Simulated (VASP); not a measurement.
# ScSbS3 (P4mm) in VASP: relaxation of cell and atoms with PBE

Aim: the relaxation of cell and atoms of ScSbS3 with PBE.

Everything below comes from runs of VASP 6.6.1. Logs are shortened: lines on timing, memory, paths and dates and some standing lists are left out, and cuts for length are marked.

**1. The cell of the first run**

It takes space group P4mm (No. 99, tetragonal). The conventional cell has a = 4.653 Å, b = 4.653 Å, c = 6.463 Å, α = 90.00°, β = 90.00°, γ = 90.00°. Within 3.4 Å of Sc (site symmetry 4mm) lie 4 S at 2.56 Å. Sb (site symmetry 4mm) has 5 S at 2.44 to 2.69 Å within 3.2 Å. S (site symmetry 4mm) has 1 Sb at 2.44 Å within 3.2 Å. Within 3.4 Å of S (site symmetry 2mm) lie 2 Sc at 2.56 Å and 2 Sb at 2.69 Å and 4 S at 3.29 Å.

The cell was generated, and may not be a known phase.

**2. Relaxation of cell and atoms, PBE**

Input file INCAR:

```
SYSTEM = ScSbS3
PREC     = Accurate       ! precision mode
ENCUT    = 600            ! plane-wave cutoff, eV
EDIFF    = 1E-6           ! SCF threshold, eV
ISMEAR   = 0              ! smearing method
SIGMA    = 0.02           ! smearing width, eV
LREAL    = .FALSE.        ! projectors in reciprocal space
LASPH    = .TRUE.         ! aspherical terms in the spheres
NELM     = 100            ! most SCF steps
ALGO     = Normal         ! electronic algorithm
ISIF     = 3              ! what is computed and relaxed
LWAVE    = .FALSE.        ! write WAVECAR
LCHARG   = .FALSE.        ! write CHGCAR
GGA      = PE             ! functional
IBRION   = 2              ! ionic algorithm
NSW      = 100            ! ionic steps
EDIFFG   = -0.01          ! ionic threshold
```

Input file KPOINTS:

```
Automatic mesh
0
G
  8 8 6
  0 0 0
```

Input file POSCAR:

```
ScSbS3
1.0
    4.6526394640      0.0000000000      0.0000000000
    0.0000000000      4.6526394640      0.0000000000
    0.0000000000      0.0000000000      6.4629876088
Sc Sb S
1 1 3
Direct
    0.0000000000      0.0000000000      0.2617349205
    0.5000000000      0.5000000000      0.6365841792
    0.5000000000      0.5000000000      0.0138640824
    0.0000000000      0.5000000000      0.4278584090
    0.5000000000      0.0000000000      0.4278584090
```

Potentials or basis: VASP PAW PBE potentials, release 64 (Sc_sv, Sb, S).

Command:

```bash
$ cat potpaw_PBE.64/Sc_sv/POTCAR potpaw_PBE.64/Sb/POTCAR potpaw_PBE.64/S/POTCAR > POTCAR
$ mpirun -np 1 vasp_std > vasp.out
```

OUTCAR:

```text
SYSTEM = ScSbS3
   PREC = Accurate
   ENCUT = 600
   EDIFF = 1E-6
   ISMEAR = 0
   LREAL = .FALSE.
   LASPH = .TRUE.
   NELM = 100
   ISIF = 3
   GGA = PE
   IBRION = 2
   NSW = 100
   EDIFFG = -0.01

 ion  position               nearest neighbor table
   1  0.000  0.000  0.262-   4 2.56   5 2.56   4 2.56   5 2.56
   2  0.500  0.500  0.637-   3 2.44   4 2.69   5 2.69   5 2.69   4 2.69
   3  0.500  0.500  0.014-   2 2.44
   4  0.000  0.500  0.428-   1 2.56   1 2.56   2 2.69   2 2.69
   5  0.500  0.000  0.428-   1 2.56   1 2.56   2 2.69   2 2.69

  LATTYP: Found a simple tetragonal cell.
 ALAT       =     4.6526394640
 C/A-ratio  =     1.3891013174

  Lattice vectors:

 A1 = (   4.6526394640,   0.0000000000,   0.0000000000)
 A2 = (   0.0000000000,   4.6526394640,   0.0000000000)
 A3 = (   0.0000000000,   0.0000000000,   6.4629876088)

Analysis of symmetry for initial positions (statically):
=====================================================================
 Subroutine PRICEL returns:
 Original cell was already a primitive cell.

 Routine SETGRP: Setting up the symmetry group for a
 simple tetragonal supercell.

 Subroutine GETGRP returns: Found  8 space group operations
 (whereof  8 operations were pure point group operations)
 out of a pool of 16 trial point group operations.

The static configuration has the point symmetry C_4v.

Analysis of symmetry for dynamics (positions and initial velocities):
=====================================================================
 Subroutine PRICEL returns:
 Original cell was already a primitive cell.

 Routine SETGRP: Setting up the symmetry group for a
 simple tetragonal supercell.

 Subroutine GETGRP returns: Found  8 space group operations
 (whereof  8 operations were pure point group operations)
 out of a pool of 16 trial point group operations.

The dynamic configuration has the point symmetry C_4v.

 Subroutine INISYM returns: Found  8 space group operations
 (whereof  8 operations are pure point group operations),
 and found     1 'primitive' translations

----------------------------------------------------------------------------------------

                                     Primitive cell

  volume of cell :     139.9046

  direct lattice vectors                    reciprocal lattice vectors
     4.652639464  0.000000000  0.000000000     0.214931762  0.000000000  0.000000000
     0.000000000  4.652639464  0.000000000     0.000000000  0.214931762  0.000000000
     0.000000000  0.000000000  6.462987609     0.000000000  0.000000000  0.154727204

  length of vectors
     4.652639464  4.652639464  6.462987609     0.214931762  0.214931762  0.154727204

  position of ions in fractional coordinates (direct lattice)
     0.000000000  0.000000000  0.261734920
     0.500000000  0.500000000  0.636584179
     0.500000000  0.500000000  0.013864082
     0.000000000  0.500000000  0.427858409
     0.500000000  0.000000000  0.427858409

  ion indices of the primitive-cell ions
   primitive index   ion index
                 1           1
                 2           2
                 3           3
                 4           4
                 5           5

----------------------------------------------------------------------------------------

 KPOINTS: Automatic mesh

Automatic generation of k-mesh.
 Grid dimensions read from file:
 generate k-points for:    8    8    6

 Generating k-lattice:

  Cartesian coordinates                     Fractional coordinates (reciprocal lattice)
     0.026866470  0.000000000  0.000000000     0.125000000  0.000000000  0.000000000
     0.000000000  0.026866470  0.000000000     0.000000000  0.125000000  0.000000000
     0.000000000  0.000000000  0.025787867     0.000000000  0.000000000  0.166666667

  Length of vectors
     0.026866470  0.026866470  0.025787867

  Shift w.r.t. Gamma in fractional coordinates (k-lattice)
     0.000000000  0.000000000  0.000000000

 Subroutine IBZKPT returns following result:
 ===========================================

 Found     60 irreducible k-points:

 Following reciprocal coordinates:
            Coordinates               Weight
  0.000000  0.000000  0.000000      1.000000
  0.125000  0.000000  0.000000      4.000000
  0.250000  0.000000  0.000000      4.000000
  0.375000  0.000000  0.000000      4.000000
  0.500000  0.000000  0.000000      2.000000
  0.125000  0.125000  0.000000      4.000000
[... 16 lines left out ...]
  0.375000  0.125000  0.166667     16.000000
  0.500000  0.125000  0.166667      8.000000
 [... further k-points ...]
   k-points           NKPTS =     60   k-points in BZ     NKDIM =     60   number of bands    NBANDS=     21
   number of dos      NEDOS =    301   number of ions     NIONS =      5
   total plane-waves  NPLWV =  86400
   dimension x,y,z NGX =    40 NGY =   40 NGZ =   54
   dimension x,y,z NGXF=    80 NGYF=   80 NGZF=  108
   ions per type =               1   1   3
   NGX,Y,Z   is equivalent  to a cutoff of  14.29, 14.29, 13.89 a.u.
   NGXF,Y,Z  is equivalent  to a cutoff of  28.59, 28.59, 27.78 a.u.
 SYSTEM =  ScSbS3
   PREC   = accura    normal or accurate (medium, high low for compatibility)
   ISTART =      0    job   : 0-new  1-cont  2-samecut
   ICHARG =      2    charge: 1-file 2-atom 10-const
   ISPIN  =      1    spin polarized calculation?
   LNONCOLLINEAR =      F non collinear calculations
   LSORBIT =      F    spin-orbit coupling
   LASPH  =      T    aspherical Exc in radial PAW
   ENCUT  =  600.0 eV  44.10 Ry    6.64 a.u.   9.29  9.29 12.91*2*pi/ulx,y,z
   NELM   =    100;   NELMIN=  2; NELMDL= -5     # of ELM steps
   EDIFF  = 0.1E-05   stopping-criterion for ELM
   LREAL  =      F    real-space projection
   EDIFFG = -.1E-01   stopping-criterion for IOM
   NSW    =    100    number of steps for IOM
   IBRION =      2    ionic relax: 0-MD 1-quasi-New 2-CG
   NFREE  =      1    steps in history (QN), initial steepest desc. (CG)
   ISIF   =      3    stress and relaxation
   ISYM   =      2    0-nonsym 1-usesym 2-fastsym
   POTIM  = 0.5000    time-step for ionic-motion
   TEBEG  =    0.0;   TEEND  =   0.0 temperature during run
   PSTRESS=    0.0 pullay stress
   NELECT =      34.0000    total number of electrons
   NUPDOWN=      -1.0000    fix difference up-down
   EMIN   =  10.00;   EMAX   =-10.00  energy-range for DOS
   EFERMI =   0.00;   METHOD = LEGACY
   ISMEAR =     0;   SIGMA  =   0.02  broadening in eV -4-tet -1-fermi 0-gaus
   EFERMI_NEDOS =   21; number of points for ismear=-14 and -15
   IALGO  =     38    algorithm
   IMIX   =      4    mixing-type and parameters
     AMIX     =   0.40;   BMIX     =  1.00
     AMIX_MAG =   1.60;   BMIX_MAG =  1.00
  volume/ion in A,a.u.               =      27.98       188.82
  Fermi-wavevector in a.u.,A,eV,Ry     =   1.021622  1.930586 14.200570  1.043712
  Thomas-Fermi vector in A             =   2.155257
   LORBIT       =      0    0 simple, 1 ext, 2 COOP (PROOUT), +10 PAW based schemes
   GGA     = PE    functional components
   LHFCALC =     F    Hartree Fock is set to
   AEXX    =    0.0000 exact exchange contribution
   IVDW    =     0    specifies the selected vdW correction
   LEPSILON=     F    determine dielectric tensor
   LRPA    =     F    only Hartree local field effects (RPA)
 conjugate gradient relaxation of ions
 non-spin polarized calculation
 Gauss-broadening in eV      SIGMA  =   0.02
  energy-cutoff  :      600.00
  volume of cell :      139.90
 maximum number of plane-waves:      4694
 NGX is ok and might be reduce to    40

--------------------------------------- Ionic step        1  -------------------------------------------

 number of electron      34.0000001 magnetization

 Free energy of the ion-electron system (eV)
  ---------------------------------------------------
  ext. energy  EPLUGINS =         0.00000000
  ---------------------------------------------------
  free energy    TOTEN  =       -25.81966095 eV

  energy without entropy =      -25.81966095  energy(sigma->0) =      -25.81966095

------------------------ aborting loop because EDIFF is reached ----------------------------------------

  FORCE on cell =-STRESS in cart. coord.  units (eV):
  Direction    XX          YY          ZZ          XY          YZ          ZX
  --------------------------------------------------------------------------------------
  -------------------------------------------------------------------------------------
  Total       -0.0377645     -0.0377645      0.2439841      0.0000000     -0.0000000      0.0000000
  in kB       -0.4324763     -0.4324763      2.7940871      0.0000000     -0.0000000      0.0000000
  external PRESSURE =       0.6430449 kB  Pullay stress =       0.0000000 kB
[... 98 lines left out ...]
  FREE ENERGIE OF THE ION-ELECTRON SYSTEM (eV)
  ---------------------------------------------------
  free  energy   TOTEN  =       -25.8202501024 eV

  energy  without entropy=      -25.8202501024  energy(sigma->0) =      -25.82025010

[... ionic steps 4 to 7 ...]

--------------------------------------- Ionic step        8  -------------------------------------------

 number of electron      34.0000002 magnetization

------------------------ aborting loop because EDIFF is reached ----------------------------------------

  FORCE on cell =-STRESS in cart. coord.  units (eV):
  Direction    XX          YY          ZZ          XY          YZ          ZX
  --------------------------------------------------------------------------------------
  -------------------------------------------------------------------------------------
  Total       -0.0244663     -0.0244663      0.0248699      0.0000000      0.0000000      0.0000000
  in kB       -0.2805668     -0.2805668      0.2851949      0.0000000      0.0000000      0.0000000
  external PRESSURE =      -0.0919796 kB  Pullay stress =       0.0000000 kB
[... 63 lines left out ...]
  energy  without entropy=      -25.8210377902  energy(sigma->0) =      -25.82103779

--------------------------------------- Ionic step       10  -------------------------------------------

 number of electron      34.0000001 magnetization

 Free energy of the ion-electron system (eV)
  ---------------------------------------------------
  ext. energy  EPLUGINS =         0.00000000
  ---------------------------------------------------
  free energy    TOTEN  =       -25.82107665 eV

  energy without entropy =      -25.82107665  energy(sigma->0) =      -25.82107665

 E-fermi :   4.0885     XC(G=0):  -8.4139

 val. band max:        3.8716865450   @ k =   0.5000   0.5000   0.0000
 cond. band min:       4.4412072499   @ k =   0.5000   0.5000   0.0000
 fundamental gap:      0.5695207050
 Fermi energy:         4.0884607447

 k-point     1 :       0.0000    0.0000    0.0000
  band No.  band energies     occupation
      1     -46.9454      2.00000
      2     -25.6909      2.00000
      3     -25.4822      2.00000
      4     -25.4822      2.00000
      5     -10.6471      2.00000
      6      -8.3776      2.00000
[... 550 lines left out ...]
      5      -9.7222      2.00000
      6      -9.2933      2.00000
[... 13 lines left out ...]
     20       5.2895      0.00000
     21       5.4073      0.00000

 [... further k-points ...]

------------------------ aborting loop because EDIFF is reached ----------------------------------------

  FORCE on cell =-STRESS in cart. coord.  units (eV):
  Direction    XX          YY          ZZ          XY          YZ          ZX
  --------------------------------------------------------------------------------------
  -------------------------------------------------------------------------------------
  Total       -0.0196133     -0.0196133     -0.0444544      0.0000000      0.0000000      0.0000000
  in kB       -0.2250434     -0.2250434     -0.5100717      0.0000000      0.0000000      0.0000000
  external PRESSURE =      -0.3200529 kB  Pullay stress =       0.0000000 kB
[... 20 lines left out ...]
  FREE ENERGIE OF THE ION-ELECTRON SYSTEM (eV)
  ---------------------------------------------------
  free  energy   TOTEN  =       -25.8210766457 eV

  energy  without entropy=      -25.8210766457  energy(sigma->0) =      -25.82107665

 reached required accuracy - stopping structural energy minimisation
```

It took 11 min on 1 thread of Intel Xeon 6975P-C (Granite Rapids), shared host; peak memory 0.46 GiB.

Results:

| Item | Value |
| --- | --- |
| Free energy | -25.8211 eV |
| Relaxed volume | 27.93 Å³/atom |
| Relaxed cell | a = 4.631 Å, b = 4.631 Å, c = 6.511 Å, α = 90.00°, β = 90.00°, γ = 90.00° |
| Space group after relaxing (to 0.1 Å) | P4mm (No. 99) |
| Energy gained by relaxing | 0.3 meV/atom |
| Ionic steps | 10 |
| Pressure after relaxing | 0.0 GPa |
| Largest force after relaxing | 0.007 eV/Å |
| Band gap on the k mesh | 0.57 eV |

Forces on the atoms (eV/Å):
```
Sc   0.000  0.000 -0.007
Sb   0.000  0.000 -0.004
S    0.000  0.000  0.004
S    0.000  0.000  0.003
S    0.000  0.000  0.003
```

The path:
```tsv
step	energy change (eV)	largest force (eV/Å)	pressure (GPa)	volume (Å³)
1	0.0000	0.0482	0.06	139.90
2	-0.0006	0.0335	-0.07	140.13
3	-0.0006	0.0404	-0.12	140.22
4	-0.0010	0.0457	-0.04	139.94
5	-0.0010	0.0591	0.12	139.37
6	-0.0011	0.0520	0.03	139.68
7	-0.0013	0.0199	0.00	139.71
8	-0.0013	0.0259	-0.01	139.71
9	-0.0014	0.0186	-0.02	139.69
10	-0.0014	0.0071	-0.03	139.63
```

Final structure:
```
CELL_PARAMETERS angstrom
4.63102 0.00000 0.00000
0.00000 4.63102 0.00000
0.00000 0.00000 6.51088
ATOMIC_POSITIONS crystal
Sc 0.00000 0.00000 0.25946
Sb 0.50000 0.50000 0.63763
S 0.50000 0.50000 0.01411
S 0.00000 0.50000 0.42835
S 0.50000 0.00000 0.42835
```

Caveat: semilocal functionals underestimate gaps, and a narrow one can read as zero; spin-orbit coupling is left out, which moves the levels of the heavy elements. A k mesh can miss the band edges.
